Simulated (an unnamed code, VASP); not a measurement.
**One calculation of Ta2F, two programs**

The input INCAR:

```
SYSTEM = Ta2F
ALGO     = Normal         ! electronic algorithm
EDIFF    = 1E-7           ! SCF threshold, eV
ENCUT    = 520            ! plane-wave cutoff, eV
GGA      = PE             ! functional
ISIF     = 2              ! what is computed and relaxed
ISMEAR   = 0              ! smearing method
LASPH    = .True.         ! aspherical terms in the spheres
LCHARG   = .False.        ! write CHGCAR
LREAL    = .False.        ! projectors in reciprocal space
LWAVE    = .False.        ! write WAVECAR
NBANDS   = 70             ! bands
NELM     = 80             ! most SCF steps
PREC     = Accurate       ! precision mode
SIGMA    = 0.2            ! smearing width, eV
```

The input KPOINTS:

```
k-points
0
Gamma
  8 4 2
  0 0 0
```

File POSCAR:

```
Ta2F
1.0
    2.9388658245      0.0000000000      0.0000000000
    0.0000000000      5.0902649246      0.0000000000
    0.0000000000      0.0000000000     13.6824010573
Ta F
8 4
Direct
    1.0000000000      0.0000000000      0.2750174602
    0.5000000000      0.5000000000      0.2750174602
    0.5000000000      0.5000000000      0.7249825398
    1.0000000000      1.0000000000      0.7249825398
    1.0000000000      0.3333333333      0.0913541326
    0.5000000000      0.8333333333      0.0913541326
    0.5000000000      0.1666666667      0.9086458674
    0.0000000000      0.6666666667      0.9086458674
    0.5000000000      0.1666666667      0.3802603342
    0.0000000000      0.6666666667      0.3802603342
    1.0000000000      0.3333333333      0.6197396658
    0.5000000000      0.8333333333      0.6197396658
```

Input for the unnamed code:

```yaml
crystal:
  lattice:
    - [2.9388658245, 0.0, 0.0]
    - [0.0, 5.0902649246, 0.0]
    - [0.0, 0.0, 13.6824010573]
  atoms:
    - { symbol: Ta, position: [1.0, 0.0, 0.2750174602] }
    - { symbol: Ta, position: [0.5, 0.5, 0.2750174602] }
    - { symbol: Ta, position: [0.5, 0.5, 0.7249825398] }
    - { symbol: Ta, position: [1.0, 1.0, 0.7249825398] }
    - { symbol: Ta, position: [1.0, 0.3333333333, 0.0913541326] }
    - { symbol: Ta, position: [0.5, 0.8333333333, 0.0913541326] }
    - { symbol: Ta, position: [0.5, 0.1666666667, 0.9086458674] }
    - { symbol: Ta, position: [0.0, 0.6666666667, 0.9086458674] }
    - { symbol: F, position: [0.5, 0.1666666667, 0.3802603342] }
    - { symbol: F, position: [0.0, 0.6666666667, 0.3802603342] }
    - { symbol: F, position: [1.0, 0.3333333333, 0.6197396658] }
    - { symbol: F, position: [0.5, 0.8333333333, 0.6197396658] }
basis:
  ecutwfc: 420
kpoints:
  mp_grid: { grid: [8, 4, 2] }
hamiltonian:
  xc: pbe
scf:
  occupations: { method: gaussian, width: 0.2 }
  lower_state_search: "off"
output:
  forces: true
  stress: true
  eigenvalues: true
```

Alike in both runs: task single point; functional PBE; k mesh 8 × 4 × 2; occupations gaussian, width 0.2 eV; no spin polarisation.

```csv
,VASP,unnamed code
version,VASP 6.6.1,unnamed code
potentials or method,"VASP PAW PBE potentials, release 64 (Ta_pv, F)","scalar-relativistic, plane waves, PAW"
plane-wave cutoff (eV),520,420
valence electrons in the cell,116,132
```

```csv
,VASP,unnamed code,unnamed code less VASP
gap on the k mesh at the Fermi level (eV),none,none,-
pressure (GPa),-0.1,-0.2,-0.10
"traceless stress, the component that is largest in VASP (GPa)",0.60,0.66,+0.061
rms of the force components (eV/Å),0.026,0.023,-0.0034
```

Atom by atom the forces differ by 0.019 eV/Å (rms over components). A gap of «none» marks a metal or a gap that the smearing closes. VASP's potentials hold 116 valence electrons a cell and the unnamed code's 132, so a difference there can come from the potentials and not from the codes.

Neither program's run includes spin-orbit coupling.

How long it took:

|  | unnamed code | VASP |
| --- | --- | --- |
| wall time | 12 s | not given |
| run on | 1 thread | 1 core |
| processor | Intel Xeon 6975P-C (Granite Rapids) | Intel Xeon 8259CL |
| launch command | `dft run input.yaml --threads 1 --pin off --max-ram 2560MiB --backend cpu --events-out ev --progress --plain --runs-dir out` | `mpirun -np 1 vasp_std > vasp.out` |

Each time is that of a single run on a shared host, so it is rough. A time includes anything else that the run computed. The unnamed code was a development build. These times show the scale of the cost.
